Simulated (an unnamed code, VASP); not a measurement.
**Bi: VASP beside the unnamed code**

```xyz
2
Lattice="4.6280 0.0000 0.0000 -2.3140 4.0080 0.0000 0.0000 0.0000 12.0610" Properties=species:S:1:pos:R:3 pbc="T T T"
Bi    0.0000    2.6720    3.0153
Bi    2.3140    1.3360    9.0458
```

Change from the starting cell: volume scaled by 1.06, PAW files.

Alike in both runs: task electric field gradients; functional PBEsol; k mesh 9 × 9 × 3; occupations fermi-dirac, width 0.03 eV; no spin polarisation.

|  | VASP | unnamed code |
| --- | --- | --- |
| version | VASP 6.6.1 | unnamed code |
| potentials or method | VASP PAW PBE potentials, release 64 (Bi_d) | PAW with the unnamed code's default frozen-core files, scalar-relativistic |
| plane-wave cutoff (eV) | 520 | 420 |
| valence electrons in the cell | 30 | 30 |

The unnamed code gave:

| Item | Value |
| --- | --- |
| pressure (GPa) | -3.2 |
| traceless stress, the component that is largest in VASP (GPa) | 2.89 |
| size of Vzz on the site where it differs most (V/Å²) | 132.1 |

Q: Which values does VASP return?

A: Pressure (GPa): -3.2; traceless stress, the component that is largest in VASP (GPa): 2.89; size of Vzz on the site where it differs most (V/Å²): 137.1.

VASP's potentials were made for PBE, not for PBEsol.

Spin-orbit coupling is off throughout.

Time and hardware:

|  | VASP | unnamed code |
| --- | --- | --- |
| wall time | not given | 4 s |
| run on | 1 core | 1 thread |
| processor | AMD EPYC 7R13 (Zen 3) | Intel Xeon 6975P-C (Granite Rapids) |
| launch command | `mpirun -np 1 vasp_std > vasp.out` | `dft run input.yaml --threads 1 --pin off --max-ram 3072MiB --backend cpu --events-out ev --progress --plain --runs-dir out` |

Each run was timed once on a host shared with other jobs, which can slow it. A time includes anything else that the run computed. The unnamed code was a development build. These times show the scale of the cost.
